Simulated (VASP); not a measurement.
Cd:

```
CELL_PARAMETERS angstrom
0.00000 3.07726 3.07726
3.07726 0.00000 3.07726
3.07726 3.07726 0.00000
ATOMIC_POSITIONS crystal
Cd 0.12500 0.12500 0.12500
Cd 0.87500 0.87500 0.87500
```

This isn't the form of Cd at room conditions, which is hcp.

```yaml
Program: VASP 6.6.1
Task: relaxation of cell and atoms
Functional: BLYP
Potentials_or_basis: VASP PAW PBE potentials, release 64 (Cd)
Cutoff: 600 eV
k_mesh: 9 × 9 × 9
Occupations: fermi-dirac, width 0.1 eV
Spin: no spin polarisation
```

At the start: pressure 11.0 GPa; volume 29.14 Å³/atom.

Task: Where does the relaxation end?

Result: Over 5 steps the energy falls by 306.9 meV/atom and the volume is 44.01 Å³/atom (+51.0 %); space group Fd-3m (No. 227, to 0.1 Å) before and after.

Step by step:
| step | energy change (eV) | largest force (eV/Å) | pressure (GPa) | volume (Å³) |
| --- | --- | --- | --- | --- |
| 1 | 0.0000 | 0.0000 | 10.97 | 58.28 |
| 2 | -0.5705 | 0.0000 | 1.46 | 76.78 |
| 3 | -0.6000 | 0.0000 | 0.72 | 81.16 |
| 4 | -0.6120 | 0.0000 | -0.22 | 90.43 |
| 5 | -0.6138 | 0.0000 | -0.01 | 88.01 |

Final structure:
```yaml
crystal:
  lattice:
    - [0.00000, 3.53054, 3.53054]
    - [3.53054, 0.00000, 3.53054]
    - [3.53054, 3.53054, 0.00000]
  atoms:
    - { symbol: Cd, position: [0.12500, 0.12500, 0.12500] }
    - { symbol: Cd, position: [0.87500, 0.87500, 0.87500] }
```

Caveat: the volume moved by over 15 % at a fixed basis, so the end points are rough; the PAW data sets were made with another functional, which shifts forces and pressure a little.

Cost: the BLYP cell relaxation behind this (2 atoms in its input) took 92 s of wall time on one MPI rank of Intel Xeon 6975P-C (Granite Rapids). Command: `mpirun -np 1 vasp_std > vasp.out`. The host was shared with other jobs.
